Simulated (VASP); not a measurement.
# Co: single point with revPBE

Crystal: Co.

```
Co
1.0
    -1.40944    1.40944    1.40944
     1.40944   -1.40944    1.40944
     1.40944    1.40944   -1.40944
Co
1
Direct
  0.00000 0.00000 0.00000
```

This isn't the form of Co at room conditions, which is hcp.

```
Program                : VASP 6.6.1
Task                   : single point
Functional             : revPBE
Potentials or basis    : VASP PAW PBE potentials, release 64 (Co)
Cutoff                 : 600 eV
k mesh                 : 18 × 18 × 18
Occupations            : fermi-dirac, width 0.1 eV
Spin                   : no spin polarisation
Dipole correction      : no
Further INCAR settings : ALGO = Normal; EDIFF = 1e-06; NBANDS = 10
```

* Pressure: -8.3 GPa
* Band gap on the k mesh: zero (an odd number of electrons rules out a gap without spin polarisation)

Levels at points of the mesh, in eV from the Fermi level:
```csv
k point,band 3,band 4,band 5,band 6,band 7,band 8
"(0.00, 0.00, 0.00)",-1.67,-1.67,-0.26,-0.26,25.46,25.46
"(0.50, 0.00, 0.00)",-0.30,-0.08,0.45,0.81,7.24,18.66
"(0.50, 0.50, 0.50)",0.56,0.56,0.56,9.92,9.92,9.92
```

Wall time 16 s on 1 thread of Intel Xeon 8259CL (shared host), peak memory 0.15 GiB.

Caveat: the cell stands under tension; the PAW data sets were made with another functional, which shifts forces and pressure a little; the run has no spin polarisation. Spin polarisation is off, so any magnetic state and its effect on volume and gap are missing.
